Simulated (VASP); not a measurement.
**Os: elastic constants with LDA**

Os:

```xyz
2
Lattice="2.7341 0.0000 0.0000 -1.3671 2.3678 0.0000 0.0000 0.0000 4.3197" Properties=species:S:1:pos:R:3 pbc="T T T"
Os    1.3671    0.7893    3.2398
Os    0.0000    1.5785    1.0799
```

```yaml
Program: VASP 6.6.1
Task: elastic constants
Functional: LDA
Potentials_or_basis: VASP PAW LDA potentials, release 64 (Os)
Cutoff: 600 eV
k_mesh: 8 × 8 × 5
Occupations: fermi-dirac, width 0.05 eV
Spin: no spin polarisation
Dipole_correction: no
Ions_in_elastic_constants: relaxed
Further_INCAR_settings: ALGO = Normal; EDIFF = 1e-08; IBRION = 6; POTIM = 0.015; NSW = 1; ISIF = 3
```

| Item | Value |
| --- | --- |
| Voigt bulk modulus | 417 GPa |
| Highest phonon frequency at Γ | 218 cm⁻¹ |

Phonon frequencies in cm⁻¹ (negative: imaginary):
| q point | frequencies |
| --- | --- |
| (0.000, 0.000, 0.000) | 0 0 0 177 177 218 |

Elastic tensor in Voigt notation (GPa, in the Cartesian axes of the cell as first typed):
```
776 221 225   0   0   0
221 776 225   0   0   0
225 225 857   0   0   0
  0   0   0 283   0   0
  0   0   0   0 283   0
  0   0   0   0   0 278
```

Clamped-ion elastic tensor (GPa):
```
776 220 225   0   0   0
220 776 225   0   0   0
225 225 857   0   0   0
  0   0   0 283   0   0
  0   0   0   0 283   0
  0   0   0   0   0 278
```

Run time: 6.3 min on 1 thread of Intel Xeon 8259CL, with other jobs on the host, peak memory 0.21 GiB.

Note on the elastic constants: the pressures along x, y and z are −8.1, −8.1 and −8.7 GPa, from OUTCAR's first "in kB" line. By the convention of its IBRION = 6 tables, VASP leaves the pressure out of the nine constants of the upper-left block (C11, C12, …, C33). The slopes of stress against strain, which give the moduli and decide stability, include it. So each of those nine had the mean of the pressures along its two axes added, and the others, such as C44, are unchanged. For a stress that isn't hydrostatic this is approximate, and the constants may still be off by about 0.59 GPa. That makes C11 776 GPa in place of 784, and the Voigt bulk modulus 417 GPa in place of 425.

Caveat: the cell is under stress, which shifts elastic constants.
